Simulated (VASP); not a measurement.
# AlP (F-43m) in VASP: notebook

AlP is run at these levels: r2SCAN; tasks: single point.

All numbers are computed with VASP 6.6.1; they aren't measurements. Logs are shortened: lines on timing, memory, paths and dates and some standing lists are left out, and cuts for length are marked.

### 1 The cell of the first run

It takes space group F-43m (No. 216, cubic). The conventional cell has a = 5.340 Å, b = 5.340 Å, c = 5.340 Å, α = 90.00°, β = 90.00°, γ = 90.00°. P (site symmetry -43m) has 4 Al at 2.31 Å within 3.1 Å. Al (site symmetry -43m) has 4 P at 2.31 Å within 3.1 Å.

### 2 Single point, r2SCAN

Contents of POSCAR:

```
AlP
1.0
    0.0000000000      2.6698619393      2.6698619393
    2.6698619393      0.0000000000      2.6698619393
    2.6698619393      2.6698619393      0.0000000000
P Al
1 1
Direct
    0.7500000000      0.7500000000      0.7500000000
    0.0000000000      0.0000000000      0.0000000000
```

Contents of INCAR.step1:

```
SYSTEM = AlP
PREC = Accurate ; ENCUT = 550
ISMEAR = -1 ; SIGMA = 0.05
LREAL = .FALSE. ; LASPH = .TRUE.
NELM = 120 ; NBANDS = 11
GGA = PE ; ALGO = Normal
EDIFF = 1E-5 ; LWAVE = .TRUE.
LCHARG = .FALSE. ; GGA_COMPAT = .FALSE.
```

Contents of INCAR.step2:

```
SYSTEM = AlP
PREC = Accurate ; ENCUT = 550
EDIFF = 1E-6 ; ISMEAR = -1
SIGMA = 0.05 ; LREAL = .FALSE.
LASPH = .TRUE. ; NELM = 120
ALGO = Normal ; ISIF = 2
LWAVE = .FALSE. ; LCHARG = .FALSE.
METAGGA = R2SCAN ; LMIXTAU = .TRUE.
NBANDS = 11 ; ISTART = 1
GGA_COMPAT = .FALSE.
```

Contents of KPOINTS:

```
regular mesh
0
G
  8 8 8
  0 0 0
```

Potentials or basis: VASP PAW PBE potentials, release 64 (P, Al).

Run with:

```bash
> cat potpaw_PBE.64/P/POTCAR potpaw_PBE.64/Al/POTCAR > POTCAR
> cp INCAR.step1 INCAR
> mpirun -np 1 vasp_std > vasp.out
> cp INCAR.step2 INCAR
> mpirun -np 1 vasp_std > vasp.out
```

OUTCAR:

```text
SYSTEM = AlP
   PREC = Accurate
   ENCUT = 550
   EDIFF = 1E-6
   ISMEAR = -1
   LREAL = .FALSE.
   LASPH = .TRUE.
   NELM = 120
   ISIF = 2
   METAGGA = R2SCAN
   ISTART = 1

 ion  position               nearest neighbor table
   1  0.750  0.750  0.750-   2 2.31   2 2.31   2 2.31   2 2.31
   2  0.000  0.000  0.000-   1 2.31   1 2.31   1 2.31   1 2.31

  LATTYP: Found a face centered cubic cell.
 ALAT       =     5.3397238786

  Lattice vectors:

 A1 = (   0.0000000000,   2.6698619393,   2.6698619393)
 A2 = (   2.6698619393,   0.0000000000,   2.6698619393)
 A3 = (   2.6698619393,   2.6698619393,   0.0000000000)

Analysis of symmetry for initial positions (statically):
=====================================================================
 Subroutine PRICEL returns:
 Original cell was already a primitive cell.

 Routine SETGRP: Setting up the symmetry group for a
 face centered cubic supercell.

 Subroutine GETGRP returns: Found 24 space group operations
 (whereof 24 operations were pure point group operations)
 out of a pool of 48 trial point group operations.

The static configuration has the point symmetry T_d .

Analysis of symmetry for dynamics (positions and initial velocities):
=====================================================================
 Subroutine PRICEL returns:
 Original cell was already a primitive cell.

 Routine SETGRP: Setting up the symmetry group for a
 face centered cubic supercell.

 Subroutine GETGRP returns: Found 24 space group operations
 (whereof 24 operations were pure point group operations)
 out of a pool of 48 trial point group operations.

The dynamic configuration has the point symmetry T_d .

 Subroutine INISYM returns: Found 24 space group operations
 (whereof 24 operations are pure point group operations),
 and found     1 'primitive' translations

----------------------------------------------------------------------------------------

                                     Primitive cell

  volume of cell :      38.0624

  direct lattice vectors                    reciprocal lattice vectors
     0.000000000  2.669861939  2.669861939    -0.187275601  0.187275601  0.187275601
     2.669861939  0.000000000  2.669861939     0.187275601 -0.187275601  0.187275601
     2.669861939  2.669861939  0.000000000     0.187275601  0.187275601 -0.187275601

  length of vectors
     3.775754964  3.775754964  3.775754964     0.324370856  0.324370856  0.324370856

  position of ions in fractional coordinates (direct lattice)
     0.750000000  0.750000000  0.750000000
     0.000000000  0.000000000  0.000000000

  ion indices of the primitive-cell ions
   primitive index   ion index
                 1           1
                 2           2

----------------------------------------------------------------------------------------

 KPOINTS: regular mesh

Automatic generation of k-mesh.
 Grid dimensions read from file:
 generate k-points for:    8    8    8

 Generating k-lattice:

  Cartesian coordinates                     Fractional coordinates (reciprocal lattice)
    -0.023409450  0.023409450  0.023409450     0.125000000  0.000000000  0.000000000
     0.023409450 -0.023409450  0.023409450     0.000000000  0.125000000  0.000000000
     0.023409450  0.023409450 -0.023409450     0.000000000  0.000000000  0.125000000

  Length of vectors
     0.040546357  0.040546357  0.040546357

  Shift w.r.t. Gamma in fractional coordinates (k-lattice)
     0.000000000  0.000000000  0.000000000

 Subroutine IBZKPT returns following result:
 ===========================================

 Found     29 irreducible k-points:

 Following reciprocal coordinates:
            Coordinates               Weight
  0.000000  0.000000  0.000000      1.000000
  0.125000  0.000000  0.000000      8.000000
  0.250000  0.000000  0.000000      8.000000
  0.375000  0.000000  0.000000      8.000000
  0.500000  0.000000  0.000000      4.000000
  0.125000  0.125000  0.000000      6.000000
[... 16 lines left out ...]
  0.500000  0.250000  0.125000     48.000000
 -0.375000  0.250000  0.125000     24.000000
 [... further k-points ...]
   k-points           NKPTS =     29   k-points in BZ     NKDIM =     29   number of bands    NBANDS=     11
   number of dos      NEDOS =    301   number of ions     NIONS =      2
   total plane-waves  NPLWV =  27000
   dimension x,y,z NGX =    30 NGY =   30 NGZ =   30
   dimension x,y,z NGXF=    60 NGYF=   60 NGZF=   60
   ions per type =               1   1
   NGX,Y,Z   is equivalent  to a cutoff of  13.21, 13.21, 13.21 a.u.
   NGXF,Y,Z  is equivalent  to a cutoff of  26.42, 26.42, 26.42 a.u.
 SYSTEM =  AlP
   PREC   = accura    normal or accurate (medium, high low for compatibility)
   ISTART =      1    job   : 0-new  1-cont  2-samecut
   ICHARG =      0    charge: 1-file 2-atom 10-const
   ISPIN  =      1    spin polarized calculation?
   LNONCOLLINEAR =      F non collinear calculations
   LSORBIT =      F    spin-orbit coupling
   LASPH  =      T    aspherical Exc in radial PAW
   ENCUT  =  550.0 eV  40.42 Ry    6.36 a.u.   7.22  7.22  7.22*2*pi/ulx,y,z
   NELM   =    120;   NELMIN=  2; NELMDL=  0     # of ELM steps
   EDIFF  = 0.1E-05   stopping-criterion for ELM
   LREAL  =      F    real-space projection
[... 7 lines left out ...]
   TEBEG  =    0.0;   TEEND  =   0.0 temperature during run
   PSTRESS=    0.0 pullay stress
   NELECT =       8.0000    total number of electrons
   NUPDOWN=      -1.0000    fix difference up-down
   EMIN   =  10.00;   EMAX   =-10.00  energy-range for DOS
   EFERMI =   0.00;   METHOD = LEGACY
   ISMEAR =    -1;   SIGMA  =   0.05  broadening in eV -4-tet -1-fermi 0-gaus
   EFERMI_NEDOS =   21; number of points for ismear=-14 and -15
   IALGO  =     38    algorithm
   IMIX   =      4    mixing-type and parameters
     AMIX     =   0.40;   BMIX     =  1.00
     AMIX_MAG =   1.60;   BMIX_MAG =  1.00
  volume/ion in A,a.u.               =      19.03       128.43
  Fermi-wavevector in a.u.,A,eV,Ry     =   0.973358  1.839380 12.890516  0.947426
  Thomas-Fermi vector in A             =   2.103731
   LORBIT       =      0    0 simple, 1 ext, 2 COOP (PROOUT), +10 PAW based schemes
   METAGGA = R2SCAN    functional components
   LHFCALC =     F    Hartree Fock is set to
   AEXX    =    0.0000 exact exchange contribution
   IVDW    =     0    specifies the selected vdW correction
   LEPSILON=     F    determine dielectric tensor
   LRPA    =     F    only Hartree local field effects (RPA)
 non-spin polarized calculation
  energy-cutoff  :      550.00
  volume of cell :       38.06
 maximum number of plane-waves:      1139
 NGX is ok and might be reduce to    30
   NGX = 15   NGY = 15   NGZ = 15

 number of electron       8.0000001 magnetization

 Free energy of the ion-electron system (eV)
  ---------------------------------------------------
  ext. energy  EPLUGINS =         0.00000000
  ---------------------------------------------------
  free energy    TOTEN  =       -17.14304783 eV

  energy without entropy =      -17.14304783  energy(sigma->0) =      -17.14304783

 E-fermi :   5.9343     XC(G=0):  -9.8986

 val. band max:        5.0390320068   @ k =   0.0000   0.0000   0.0000
 cond. band min:       6.8158578305   @ k =   0.5000   0.5000   0.0000
 fundamental gap:      1.7768258237
 Fermi energy:         5.9342701275

 k-point     1 :       0.0000    0.0000    0.0000
  band No.  band energies     occupation
      1      -7.3573      2.00000
      2       5.0390      2.00000
      3       5.0390      2.00000
      4       5.0390      2.00000
      5       9.6657      0.00000
      6      10.1138      0.00000
      7      10.1138      0.00000
      8      10.1138      0.00000
      9      14.4214      0.00000
     10      14.4214      0.00000
     11      16.7763      0.00000

 k-point     2 :       0.1250    0.0000    0.0000
  band No.  band energies     occupation
      1      -7.1635      2.00000
      2       3.7953      2.00000
      3       4.8775      2.00000
      4       4.8775      2.00000
      5       9.6803      0.00000
      6      10.4292      0.00000
      7      10.4292      0.00000
      8      11.0688      0.00000
      9      13.9176      0.00000
     10      13.9176      0.00000
     11      17.2806      0.00000

 k-point     3 :       0.2500    0.0000    0.0000
  band No.  band energies     occupation
      1      -6.6157      2.00000
      2       1.6828      2.00000
      3       4.5569      2.00000
      4       4.5569      2.00000
      5       9.1687      0.00000
      6      10.7247      0.00000
      7      10.7247      0.00000
      8      13.1372      0.00000
      9      13.9578      0.00000
     10      13.9578      0.00000
     11      16.5307      0.00000

 k-point     4 :       0.3750    0.0000    0.0000
  band No.  band energies     occupation
      1      -5.8702      2.00000
      2      -0.1417      2.00000
      3       4.3006      2.00000
      4       4.3006      2.00000
      5       8.7746      0.00000
      6      10.4505      0.00000
      7      10.4505      0.00000
      8      14.1971      0.00000
      9      15.5518      0.00000
     10      15.5518      0.00000
     11      17.1029      0.00000
[... 239 lines left out ...]
 k-point    22 :       0.3750    0.2500    0.1250
  band No.  band energies     occupation
      1      -6.1501      2.00000
      2       1.3806      2.00000
      3       2.9605      2.00000
      4       4.0467      2.00000
      5       9.3794      0.00000
      6      10.5530      0.00000
      7      11.1241      0.00000
      8      12.6367      0.00000
      9      14.2907      0.00000
     10      16.9547      0.00000
     11      19.2441      0.00000

 k-point    23 :       0.5000    0.2500    0.1250
  band No.  band energies     occupation
      1      -5.4636      2.00000
      2       0.1256      2.00000
      3       2.3642      2.00000
      4       3.6164      2.00000
      5       9.4683      0.00000
      6      10.4533      0.00000
      7      11.7961      0.00000
      8      12.9395      0.00000
      9      15.5315      0.00000
     10      17.6424      0.00000
     11      19.0643      0.00000

 k-point    24 :      -0.3750    0.2500    0.1250
  band No.  band energies     occupation
      1      -5.0802      2.00000
      2      -0.5208      2.00000
      3       2.2331      2.00000
      4       3.4034      2.00000
      5       9.4513      0.00000
      6      10.1759      0.00000
      7      12.6827      0.00000
      8      13.6029      0.00000
      9      15.0648      0.00000
     10      17.5934      0.00000
     11      19.1348      0.00000

 [... further k-points ...]

------------------------ aborting loop because EDIFF is reached ----------------------------------------

  FORCE on cell =-STRESS in cart. coord.  units (eV):
  Direction    XX          YY          ZZ          XY          YZ          ZX
  --------------------------------------------------------------------------------------
  -------------------------------------------------------------------------------------
  Total        1.8493386      1.8493386      1.8493386     -0.0000000      0.0000000     -0.0000000
  in kB       77.8449802     77.8449802     77.8449802     -0.0000000      0.0000000     -0.0000000
  external PRESSURE =      77.8449802 kB  Pullay stress =       0.0000000 kB

 VOLUME and BASIS-vectors are now :
 -----------------------------------------------------------------------------
  energy-cutoff  :      550.00
  volume of cell :       38.06
      direct lattice vectors                 reciprocal lattice vectors
     0.000000000  2.669861939  2.669861939    -0.187275601  0.187275601  0.187275601
     2.669861939  0.000000000  2.669861939     0.187275601 -0.187275601  0.187275601
     2.669861939  2.669861939  0.000000000     0.187275601  0.187275601 -0.187275601

 POSITION                                       TOTAL-FORCE (eV/Angst)
 -----------------------------------------------------------------------------------
      4.00479      4.00479      4.00479         0.000000     -0.000000     -0.000000
      0.00000      0.00000      0.00000        -0.000000      0.000000      0.000000
 -----------------------------------------------------------------------------------
    total drift:                                0.000000      0.000000      0.000000

  FREE ENERGIE OF THE ION-ELECTRON SYSTEM (eV)
  ---------------------------------------------------
  free  energy   TOTEN  =       -17.1430478327 eV

  energy  without entropy=      -17.1430478322  energy(sigma->0) =      -17.14304783
```

Wall time 1.7 min (1 thread of Intel Xeon 8259CL, shared host); peak memory 0.17 GiB.

What came out:

| Property | Result |
| --- | --- |
| Free energy | -17.1430 eV |
| Pressure | 7.8 GPa |
| Band gap on the k mesh | 1.78 eV (least direct gap 4.10 eV) |

Caveat: the cell stands under pressure; the PAW data sets were made with another functional, which shifts forces and pressure a little. r2SCAN opens gaps a little over a GGA but as a rule still falls short of measured ones.

### 3 Single point, r2SCAN

This run uses another cell than the first one, of 19.44 Å³/atom.

Contents of POSCAR:

```
AlP
1.0
    0.0000000000      2.6886644034      2.6886644034
    2.6886644034      0.0000000000      2.6886644034
    2.6886644034      2.6886644034      0.0000000000
P Al
1 1
Direct
    0.7500000000      0.7500000000      0.7500000000
    0.0000000000      0.0000000000      0.0000000000
```

Contents of INCAR.step1:

```
SYSTEM = AlP
  ALGO = Normal
  EDIFF = 1E-5
  ENCUT = 550
  GGA = PE
  GGA_COMPAT = .FALSE.
  ISMEAR = -1
  LASPH = .TRUE.
  LCHARG = .FALSE.
  LREAL = .FALSE.
  LWAVE = .TRUE.
  NBANDS = 11
  NELM = 120
  PREC = Accurate
  SIGMA = 0.05
```

Contents of INCAR.step2:

```
SYSTEM = AlP
  ALGO = Normal
  EDIFF = 1E-6
  ENCUT = 550
  GGA_COMPAT = .FALSE.
  ISIF = 2
  ISMEAR = -1
  ISTART = 1
  LASPH = .TRUE.
  LCHARG = .FALSE.
  LMIXTAU = .TRUE.
  LREAL = .FALSE.
  LWAVE = .FALSE.
  METAGGA = R2SCAN
  NBANDS = 11
  NELM = 120
  PREC = Accurate
  SIGMA = 0.05
```

Contents of KPOINTS:

```
k-points
0
G
  8 8 8
  0 0 0
```

Potentials or basis: VASP PAW PBE potentials, release 64 (P, Al).

Run with:

```bash
> cat potpaw_PBE.64/P/POTCAR potpaw_PBE.64/Al/POTCAR > POTCAR
> cp INCAR.step1 INCAR
> mpirun -np 1 vasp_std > vasp.out
> cp INCAR.step2 INCAR
> mpirun -np 1 vasp_std > vasp.out
```

Run time: 1.7 min. Hardware: 1 thread of Intel Xeon 8259CL, shared host; peak memory 0.17 GiB.

It converged, with:

```
Free energy            : -17.1761 eV
Pressure               : 5.3 GPa
Band gap on the k mesh : 1.82 eV (least direct gap 4.10 eV)
```

Levels at points of the mesh, in eV from the valence-band top:
```csv
k point,band 2,band 3,band 4,band 5,band 6,band 7
"(0.00, 0.00, 0.00)",0.00,0.00,0.00,4.43,5.04,5.04
"(0.50, 0.00, 0.00)",-5.89,-0.82,-0.82,3.51,5.23,5.23
"(0.50, 0.50, 0.00)",-5.60,-2.28,-2.28,1.82,2.83,12.41
```

Caveat: the cell stands under pressure; the PAW data sets were made with another functional, which shifts forces and pressure a little. r2SCAN opens gaps a little over a GGA but as a rule still falls short of measured ones.

[end of part 1 of 2]
